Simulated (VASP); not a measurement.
# Si16C16F (a cell with a defect) in VASP: further runs, part 3 of 3

VASP 6.6.1. Earlier steps stand in the parts before.

## 4. Single point, PBE, collinear spin

The input, INCAR:

```
PREC     = Accurate       # precision mode
ENCUT    = 520            # plane-wave cutoff, eV
EDIFF    = 1E-6           # SCF threshold, eV
ISMEAR   = -1             # smearing method
SIGMA    = 0.01           # smearing width, eV
LREAL    = Auto         
LASPH    = True           # aspherical terms in the spheres
NELM     = 200            # most SCF steps
ALGO     = Normal         # electronic algorithm
ISIF     = 2              # what is computed and relaxed
LWAVE    = False          # write WAVECAR
LCHARG   = True           # write CHGCAR
ISPIN    = 2              # spin polarisation
MAGMOM   = 0 0 0 0 0 0 0 0 0 0 0 0 0 0 0 0 0 0.01 0.02 0.04 0.01 0 0.32 0 0 0.01 0.06 0.01 0.02 0.02 0.01 0.06 0.05 # initial moments
LORBIT   = 11             # projections on sites
NUPDOWN  = 1.0            # fixed moment
GGA      = PE             # functional
LELF     = True           # ELF
LVHAR    = True         
NBANDS   = 94             # bands
GGA_COMPAT= False
```

The input, KPOINTS:

```
Automatic mesh
0
Gamma
  1 1 1
```

The input, POSCAR:

```
Si16C16F
1.0
   -4.3797050000      4.3797050000     -4.3797050000
    4.3797050000      4.3797050000      4.3797050000
    4.3797050000     -4.3797050000     -4.3797050000
Si C F
16 16 1
Direct
    0.0013165270     -0.0015670005      0.7483880764
    0.0013100197      0.2484086257      0.4984516080
    0.0016364116      0.5009064537      0.2519291824
    0.0016719163      0.7519039524      0.0009121619
    0.2514289204      0.0024841856      0.5024565581
    0.2541275040      0.2507101506      0.2533752844
    0.2526494364      0.5009256331      0.0009004031
    0.2541544465      0.7534283702      0.7507177995
    0.5032312679      0.0025055340      0.2506883454
    0.4992015444      0.2484153613      0.0005544894
    0.4991709487      0.5005958164      0.7483863639
    0.5031874293      0.7506842356      0.5024425161
    0.7491485157     -0.0015414280      0.0005647641
    0.7480902253      0.2473501069      0.7473441704
    0.7491361861      0.5005854276      0.4984351686
    0.7514451316      0.7534156981      0.2533886415
   -0.0008482306      0.0003875832     -0.0015929155
   -0.0028851258      0.2367908341      0.7367980264
   -0.0008359010      0.4984318579      0.5004235445
   -0.0009555438      0.7598410167      0.2598516338
    0.2489109426     -0.0015857232      0.7479641894
    0.2488851418      0.2479752632      0.4983698674
    0.2605279351      0.4983030821      0.2598003747
    0.2606433538      0.7599290363     -0.0016800218
    0.4963279490     -0.0043941316      0.4955847483
    0.4991393256      0.2479975249      0.2481521016
    0.5011218792      0.4984275197     -0.0015938288
    0.4991297359      0.7481870354      0.7479488915
    0.7487185781     -0.0015866365      0.2481517591
    0.7376185154      0.2368779404     -0.0035764966
    0.7374800358      0.4963868571      0.7367555577
    0.7486949463      0.7481705960      0.4983718081
    0.0022557455      0.5016018202      0.0013602514
```

Potentials or basis: VASP PAW PBE potentials, release 64 (Si, C, F).

Command:

```
$ cat potpaw_PBE.64/Si/POTCAR potpaw_PBE.64/C/POTCAR potpaw_PBE.64/F/POTCAR > POTCAR
$ mpirun -np 1 vasp_gam > vasp.out
```

OUTCAR:

```text
PREC = Accurate
   ENCUT = 520
   EDIFF = 1E-6
   ISMEAR = -1
   LREAL = Auto
   LASPH = True
   NELM = 200
   ISIF = 2
   ISPIN = 2
   LORBIT = 11
   NUPDOWN = 1.0
   GGA = PE

 ion  position               nearest neighbor table
   1  0.001  0.998  0.748-  18 1.85  21 1.88  17 1.90  32 1.90  16 3.07   5 3.07  15 3.08   8 3.08
                            10 3.08  12 3.09   4 3.09   2 3.10  14 3.11   7 3.11  13 3.12   6 3.13
   2  0.001  0.248  0.498-  18 1.85  22 1.88  19 1.90  29 1.90  16 3.07   5 3.07  11 3.08  13 3.08
                             6 3.08   9 3.09   3 3.09   1 3.10  14 3.11   7 3.11  15 3.12   8 3.13
   3  0.002  0.501  0.252-  19 1.90  33 1.90  23 1.95  20 1.95  30 1.98   8 3.09  15 3.09   2 3.09
                            12 3.11   5 3.11   4 3.11   7 3.11  10 3.11  13 3.11   6 3.11  16 3.11
   4  0.002  0.752  0.001-  17 1.90  33 1.90  24 1.95  20 1.95  31 1.98   6 3.09   1 3.09  13 3.09
                             5 3.11   9 3.11   7 3.11   3 3.11  15 3.11  11 3.11   8 3.11  16 3.11
   5  0.251  0.002  0.502-  20 1.87  22 1.88  21 1.88  25 1.89   2 3.07   1 3.07  14 3.08   6 3.08
                             8 3.08  10 3.09  11 3.09  16 3.10   4 3.11   3 3.11  12 3.12   9 3.12
   6  0.254  0.251  0.253-  23 1.85  22 1.88  26 1.88  17 1.92  15 3.07  11 3.07   5 3.08   9 3.08
                             2 3.08  10 3.08   4 3.09  12 3.10   3 3.11   7 3.11  13 3.13   1 3.13
   7  0.253  0.501  0.001-  27 1.90  33 1.90  23 1.95  24 1.95  18 1.98  16 3.09  11 3.09  10 3.09
                            12 3.11   9 3.11   4 3.11   3 3.11   2 3.11   1 3.11   8 3.11   6 3.11
   8  0.254  0.753  0.751-  24 1.85  28 1.88  21 1.88  19 1.92  10 3.07  13 3.07  12 3.08   5 3.08
                             1 3.08  11 3.08   3 3.09   9 3.10   4 3.11   7 3.11  15 3.13   2 3.13
   9  0.503  0.003  0.251-  24 1.87  29 1.88  26 1.88  25 1.89  13 3.07  10 3.07  14 3.08  16 3.08
[... 18 lines left out ...]
  20  0.999  0.760  0.260-  16 1.85   5 1.87   3 1.95   4 1.95
  21  0.249  0.998  0.748-   8 1.88   5 1.88   1 1.88  10 1.90
  22  0.249  0.248  0.498-   6 1.88   5 1.88   2 1.88  11 1.90
[... 9 lines left out ...]
  32  0.749  0.748  0.498-  16 1.88  12 1.88  15 1.88   1 1.90
  33  0.002  0.502  0.001-   4 1.90   7 1.90   3 1.90  14 1.93

  LATTYP: Found a body centered cubic cell.
 ALAT       =     8.7594100000

  Lattice vectors:

 A1 = (  -4.3797050000,   4.3797050000,  -4.3797050000)
 A2 = (   4.3797050000,   4.3797050000,   4.3797050000)
 A3 = (   4.3797050000,  -4.3797050000,  -4.3797050000)

Analysis of symmetry for initial positions (statically):
=====================================================================
 Subroutine PRICEL returns:
 Original cell was already a primitive cell.

 Routine SETGRP: Setting up the symmetry group for a
 body centered cubic supercell.

 Subroutine GETGRP returns: Found  1 space group operations
 (whereof  1 operations were pure point group operations)
 out of a pool of 48 trial point group operations.

The static configuration has the point symmetry C_1 .

Analysis of symmetry for dynamics (positions and initial velocities):
=====================================================================
 Subroutine PRICEL returns:
 Original cell was already a primitive cell.

 Routine SETGRP: Setting up the symmetry group for a
 body centered cubic supercell.

 Subroutine GETGRP returns: Found  1 space group operations
 (whereof  1 operations were pure point group operations)
 out of a pool of 48 trial point group operations.

The dynamic configuration has the point symmetry C_1 .

Analysis of structural, dynamic, and magnetic symmetry:
=====================================================================
 Subroutine PRICEL returns:
 Original cell was already a primitive cell.

 Routine SETGRP: Setting up the symmetry group for a
 body centered cubic supercell.

 Subroutine GETGRP returns: Found  1 space group operations
 (whereof  1 operations were pure point group operations)
 out of a pool of 48 trial point group operations.

The overall configuration has the point symmetry C_1 .
[... 160 lines left out ...]
  Thomas-Fermi vector in A             =   2.343588
   LORBIT       =     11    0 simple, 1 ext, 2 COOP (PROOUT), +10 PAW based schemes
   GGA     = PE    functional components
   LHFCALC =     F    Hartree Fock is set to
   AEXX    =    0.0000 exact exchange contribution
   IVDW    =     0    specifies the selected vdW correction
   LEPSILON=     F    determine dielectric tensor
   LRPA    =     F    only Hartree local field effects (RPA)
 spin polarized calculation
  energy-cutoff  :      520.00
  volume of cell :      336.04
 maximum number of plane-waves:      4475
   NGX = 29   NGY = 29   NGZ = 29

 number of electron     134.9999992 magnetization       1.0000097

 Free energy of the ion-electron system (eV)
  ---------------------------------------------------
  ext. energy  EPLUGINS =         0.00000000
  ---------------------------------------------------
  free energy    TOTEN  =      -236.82436846 eV

  energy without entropy =     -236.82434239  energy(sigma->0) =     -236.82435542

 E-fermi :   8.3343     XC(G=0): -11.3762

 val. band max:        8.2498273840   @ k =   0.0000   0.0000   0.0000
 cond. band min:       8.4240853389   @ k =   0.0000   0.0000   0.0000
 fundamental gap:      0.1742579549
 Fermi energy:         8.5739600248

 spin component 1

 k-point     1 :       0.0000    0.0000    0.0000
  band No.  band energies     occupation
      1     -18.3166      1.00000
      2      -7.0649      1.00000
      3      -4.5337      1.00000
      4      -4.5321      1.00000
      5      -4.5312      1.00000
      6      -4.3263      1.00000
[... 71 lines left out ...]
     78      13.5749      0.00000
     79      13.5784      0.00000
 Fermi energy:         8.3343139048

 spin component 2

 k-point     1 :       0.0000    0.0000    0.0000
  band No.  band energies     occupation
      1     -18.2948      1.00000
      2      -7.0215      1.00000
      3      -4.4895      1.00000
      4      -4.4832      1.00000
      5      -4.4824      1.00000
      6      -4.2717      1.00000
[... 71 lines left out ...]
     78      13.5879      0.00000
     79      13.6009      0.00000
 [bands above 79 left out]

------------------------ aborting loop because EDIFF is reached ----------------------------------------

  FORCE on cell =-STRESS in cart. coord.  units (eV):
  Direction    XX          YY          ZZ          XY          YZ          ZX
  --------------------------------------------------------------------------------------
  -------------------------------------------------------------------------------------
  Total       15.9828264     16.0035618     15.9908840     -2.8118807      2.7938819      2.8170432
  in kB       76.2025658     76.3014276     76.2409831    -13.4064227     13.3206083     13.4310360
  external PRESSURE =      76.2483255 kB  Pullay stress =       0.0000000 kB

 VOLUME and BASIS-vectors are now :
 -----------------------------------------------------------------------------
  energy-cutoff  :      520.00
  volume of cell :      336.04
      direct lattice vectors                 reciprocal lattice vectors
    -4.379705000  4.379705000 -4.379705000     0.000000000  0.114162940 -0.114162940
     4.379705000  4.379705000  4.379705000     0.114162940  0.114162940  0.000000000
     4.379705000 -4.379705000 -4.379705000     0.114162940  0.000000000 -0.114162940

 POSITION                                       TOTAL-FORCE (eV/Angst)
 -----------------------------------------------------------------------------------
      7.64480      1.10089      1.08936         0.008811      0.003317      0.001874
      3.26529     -1.08938     -1.10085         0.007150     -0.000567     -0.003322
      3.29003      1.09761      1.08328         0.018932     -0.011515     -0.016604
      3.28979      3.29644      3.28180         0.021764      0.018940      0.018012
      1.11031     -1.08855     -3.29092        -0.002699     -0.002820      0.001908
      1.09474      1.10133     -1.12468         0.003051      0.004296      0.003009
[... 25 lines left out ...]
      2.18043      4.37311     -2.18502        -0.010521     -0.008332      0.004137
      2.19295      2.20079      2.18103        -0.002209     -0.008221     -0.003161
 -----------------------------------------------------------------------------------
    total drift:                               -0.034571     -0.034746      0.039454

  FREE ENERGIE OF THE ION-ELECTRON SYSTEM (eV)
  ---------------------------------------------------
  free  energy   TOTEN  =      -236.8243684559 eV

  energy  without entropy=     -236.8243423892  energy(sigma->0) =     -236.82435542

 total charge

# of ion       s       p       d       tot
------------------------------------------
    1        0.708   0.981   0.000   1.689
    2        0.708   0.981   0.000   1.689
    3        0.692   0.910   0.000   1.603
    4        0.692   0.910   0.000   1.602
    5        0.707   0.984   0.000   1.691
    6        0.708   0.983   0.000   1.692
[... 25 lines left out ...]
   32        0.827   1.727   0.000   2.554
   33        1.769   4.509   0.000   6.277
--------------------------------------------------
tot         26.293  47.416   0.000  73.709

 magnetization (x)

# of ion       s       p       d       tot
------------------------------------------
    1       -0.001   0.001   0.000  -0.000
    2       -0.001   0.001   0.000  -0.000
    3       -0.001   0.002   0.000   0.001
    4       -0.001   0.002   0.000   0.001
    5       -0.001   0.001   0.000   0.000
    6       -0.001  -0.000   0.000  -0.001
[... 25 lines left out ...]
   32        0.002   0.037   0.000   0.039
   33        0.000   0.013   0.000   0.013
--------------------------------------------------
tot          0.008   0.573   0.000   0.581
```

Wall time 2.6 min (1 thread of Intel Xeon 8481C, shared host); peak memory 0.54 GiB.

Results:

```yaml
Free_energy: -236.8244 eV
Pressure: 7.6 GPa
Largest_force: 0.034 eV/Å
Net_moment: 1.00 μB per cell
Site_moments: Si -0.00, +0.00 (each value once); C +0.04, +0.03, +0.01 (each value once); F +0.01 μB
Valence_electrons_inside_the_program's_atomic_spheres: Si 1.69, 1.60, 1.61 (each value once); C 2.53, 2.54, 2.56, 2.55 (each value once); F 6.28
```

Forces on the atoms (eV/Å):
```
Si   0.009  0.003  0.002
Si   0.007 -0.001 -0.003
Si   0.019 -0.012 -0.017
Si   0.022  0.019  0.018
Si  -0.003 -0.003  0.002
Si   0.003  0.004  0.003
Si  -0.015  0.018 -0.015
Si   0.002 -0.002 -0.002
Si   0.000 -0.004  0.001
Si   0.001  0.004 -0.003
Si   0.000  0.002 -0.004
Si  -0.001 -0.001  0.005
Si   0.004  0.005  0.002
Si  -0.006 -0.009  0.013
Si   0.005 -0.001 -0.004
Si  -0.004  0.004 -0.004
C    0.002  0.006  0.008
C   -0.003 -0.001  0.002
C    0.003 -0.009 -0.006
C   -0.006  0.002 -0.002
C   -0.008 -0.001  0.004
C   -0.006 -0.004  0.000
C   -0.001  0.001  0.002
C   -0.001 -0.004 -0.002
C    0.005  0.004 -0.005
C   -0.005 -0.001  0.000
C    0.005  0.003 -0.002
C   -0.003  0.000 -0.001
C   -0.011 -0.006  0.007
C    0.000 -0.001  0.001
C   -0.001 -0.001 -0.002
C   -0.011 -0.008  0.004
F   -0.002 -0.008 -0.003
```

Stress tensor (GPa, compression positive):
```
 7.62 -1.34  1.34
-1.34  7.63  1.33
 1.34  1.33  7.62
```

Caveat: the k points lie up to 1.01 Å⁻¹ apart, too coarse for converged energies, forces and pressures; the total moment is fixed, so each spin has its own Fermi level and the state may be an excited one.
